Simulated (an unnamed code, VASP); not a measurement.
## One calculation of CdSe, two programs

The input INCAR:

```
PREC = Accurate
ENCUT = 500
EDIFF = 1E-6
ISMEAR = 0
SIGMA = 0.01
LREAL = F
LASPH = T
NELM = 120
ALGO = Normal
ISIF = 2
LWAVE = F
LCHARG = T
LELF = T
LVHAR = T
NBANDS = 16
GGA_COMPAT = F
```

Contents of KPOINTS:

```
Automatic mesh
0
Gamma
  10 10 10
```

The input POSCAR:

```
CdSe
1.0
    0.0000000000      2.9740320361      2.9740320361
    2.9740320361      0.0000000000      2.9740320361
    2.9740320361      2.9740320361      0.0000000000
Cd Se
1 1
Direct
    0.0000000000      0.0000000000      0.0000000000
    0.2500000000      0.2500000000      0.2500000000
```

Input for the unnamed code:

```yaml
crystal:
  lattice:
    - [0.0, 2.9740320361, 2.9740320361]
    - [2.9740320361, 0.0, 2.9740320361]
    - [2.9740320361, 2.9740320361, 0.0]
  atoms:
    - { symbol: Cd, position: [0.0, 0.0, 0.0] }
    - { symbol: Se, position: [0.25, 0.25, 0.25] }
basis:
  ecutwfc: 420
kpoints:
  mp_grid: { grid: [10, 10, 10] }
  band_path:
    path:
      - [0.0, 0.0, 0.0]
      - [0.0, 0.0, 0.0]
      - [0.0, 0.0, 0.0]
      - [0.0, 0.0, 0.0]
      - [0.0, 0.0, 0.0]
      - [0.0, 0.0, 0.0]
      - [0.0, 0.0, 0.0]
      - [0.0, 0.0, 0.0]
      - [0.0, 0.0, 0.0]
      - [0.0, 0.0, 0.0]
      - [0.0, 0.0, 0.0]
      - [0.0, 0.0, 0.0]
      - [0.0, 0.0, 0.0]
      - [0.0, 0.0, 0.0]
      - [0.0, 0.0, 0.0]
      - [0.0, 0.0, 0.0]
      - [0.0, 0.0, 0.0]
      - [0.0, 0.0, 0.0]
      - [0.0, 0.0, 0.0]
      - [0.0, 0.0, 0.0]
      - [0.0, 0.0, 0.0]
      - [0.0, 0.0, 0.0]
      - [0.0, 0.0, 0.0]
      - [0.0, 0.0, 0.0]
      - [0.0, 0.0, 0.0]
      - [0.0, 0.0, 0.0]
      - [0.3, 0.3, 0.0]
      - [0.3166666667, 0.3166666667, 0.0]
      - [0.3333333333, 0.3333333333, 0.0]
      - [0.35, 0.35, 0.0]
      - [0.3666666667, 0.3666666667, 0.0]
      - [0.3833333333, 0.3833333333, 0.0]
      - [0.4, 0.4, 0.0]
      - [0.4166666667, 0.4166666667, 0.0]
      - [0.4333333333, 0.4333333333, 0.0]
      - [0.45, 0.45, 0.0]
      - [0.4666666667, 0.4666666667, 0.0]
      - [0.4833333333, 0.4833333333, 0.0]
      - [0.5, 0.5, 0.0]
      - [0.5, 0.5, 0.5]
      - [0.5, 0.5, 0.5]
      - [0.5, 0.5, 0.5]
      - [0.5, 0.5, 0.5]
      - [0.5, 0.5, 0.5]
      - [0.5, 0.5, 0.5]
      - [0.5, 0.5, 0.5]
      - [0.5, 0.5, 0.5]
      - [0.5, 0.5, 0.5]
      - [0.5, 0.5, 0.5]
      - [0.5, 0.5, 0.5]
      - [0.5, 0.5, 0.5]
      - [0.5, 0.5, 0.5]
    npoints: 1
hamiltonian:
  xc: lda
  pseudopotentials: { kind: paw, paw: { folder: soft_1 } }
scf:
  occupations: { method: fixed }
  n_extra_bands: 5
output:
  eigenvalues: true
```

Alike in both runs: task single point; functional LDA; k mesh 10 × 10 × 10; no spin polarisation.

|  | VASP | unnamed code |
| --- | --- | --- |
| version | VASP 6.6.1 | unnamed code |
| potentials or method | VASP PAW LDA potentials, release 64 (Cd, Se) | scalar-relativistic, plane waves, PAW |
| plane-wave cutoff (eV) | 500 | 420 |
| occupations | gaussian, width 0.01 eV | fixed |
| valence electrons in the cell | 18 | 36 |

The unnamed code gave:

| Item | Value |
| --- | --- |
| gap on the k mesh at the Fermi level (eV) | 0.47 |
| least direct gap on the mesh (eV) | 0.47 |

**Question.** Estimate VASP's values.

**Answer.** gap on the k mesh at the Fermi level (eV): 0.50; least direct gap on the mesh (eV): 0.50.

The unnamed code warns that its potentials were made for another functional, while VASP's fit it. LDA's correlation is that of Perdew and Zunger in VASP and of Perdew and Wang (1992) in the unnamed code. VASP's potentials hold 18 valence electrons a cell and the unnamed code's 36, so a difference there can come from the potentials and not from the codes.

Time and hardware:

- unnamed code: 1.9 s of wall time on 4 threads of an Intel Xeon Platinum 8488C (Sapphire Rapids), started by `dft run input.yaml --threads 4 --pin off --max-ram 10240MiB --backend cpu --events-out ev --progress --plain --runs-dir out`.

Each time is that of a single run on a host shared with other jobs, which can slow it. A run may also have computed things that aren't shown. The unnamed code was a development build.
